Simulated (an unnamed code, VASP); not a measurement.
# One calculation of Te, two programs

INCAR

```
SYSTEM = Te
  PREC = Accurate
  ENCUT = 520
  EDIFF = 1E-7
  ISMEAR = -1
  SIGMA = 0.08
  LREAL = .False.
  LASPH = .True.
  NELM = 100
  ALGO = Normal
  ISIF = 2
  LWAVE = .False.
  LCHARG = .True.
  GGA = PE
  LELF = .True.
  LVHAR = .True.
  NBANDS = 16
```

Contents of KPOINTS:

```
Automatic mesh
0
Gamma
  9 9 6
  0 0 0
```

The input POSCAR:

```
Te
1.0
    4.4728101969      0.0000000000      0.0000000000
   -2.2364050985      3.8735672569      0.0000000000
    0.0000000000      0.0000000000      5.9446845300
Te
3
Direct
    0.7450000000      0.0000000000      0.3333333333
    0.0000000000      0.7450000000      0.6666666667
    0.2550000000      0.2550000000      0.0000000000
```

Input for the unnamed code:

```yaml
crystal:
  lattice:
    - [4.4728101969, 0.0, 0.0]
    - [-2.2364050985, 3.8735672569, 0.0]
    - [0.0, 0.0, 5.94468453]
  atoms:
    - { symbol: Te, position: [0.745, 0.0, 0.3333333333] }
    - { symbol: Te, position: [0.0, 0.745, 0.6666666667] }
    - { symbol: Te, position: [0.255, 0.255, 0.0] }
kpoints:
  mp_grid: { grid: [9, 9, 6] }
  band_path:
    path:
      - [0.0, 0.0, 0.0]
      - [0.5, 0.0, 0.0]
      - [0.3333333333, 0.3333333333, 0.0]
      - [0.0, 0.0, 0.0]
      - [0.0, 0.0, 0.5]
      - [0.5, 0.0, 0.5]
      - [0.3333333333, 0.3333333333, 0.5]
      - [0.0, 0.0, 0.5]
      - [0.5, 0.0, 0.5]
    npoints: 5
scf:
  occupations: { method: fermi_dirac, width: 0.08 }
hamiltonian:
  xc: pbe
  pseudopotentials: { kind: all_electron, lapw: { basis_error: 0.0005 } }
output:
  forces: true
  stress: true
  eigenvalues: true
```

Change from the starting cell: volume scaled by 1.01.

Alike in both runs: task single point; functional PBE; k mesh 9 × 9 × 6; occupations fermi-dirac, width 0.08 eV; no spin polarisation.

```csv
,VASP,unnamed code
version,VASP 6.6.1,unnamed code
potentials or method,"VASP PAW PBE potentials, release 64 (Te), cutoff 520 eV","all-electron LAPW, scalar-relativistic"
```

The unnamed code gave:

| Quantity | Value |
| --- | --- |
| pressure (GPa) | 2.6 |
| traceless stress, the component that is largest in VASP (GPa) | 0.54 |
| rms of the force components (eV/Å) | 0.313 |

Question: What did VASP give for the same quantities?

Answer: Pressure (GPa): 2.6; traceless stress, the component that is largest in VASP (GPa): 0.58; rms of the force components (eV/Å): 0.325.

Atom by atom the forces differ by 0.012 eV/Å (rms over components). The unnamed code ran all-electron here, and VASP with PAW potentials.

Neither program's run includes spin-orbit coupling.

How long it took:

|  | unnamed code | VASP |
| --- | --- | --- |
| wall time | 53 s | not given |
| run on | 1 thread | 1 core |
| processor | Intel Xeon 6975P-C (Granite Rapids) | Intel Xeon 6975P-C (Granite Rapids) |
| launch command | `dft run input.yaml --threads 1 --pin off --max-ram 4096MiB --backend cpu --events-out ev --progress --plain --runs-dir out` | `mpirun -np 1 vasp_std > vasp.out` |

Each run was timed once on a shared host, so it is rough. A time includes anything else that the run computed. The unnamed code was a development build. These times show the scale of the cost.
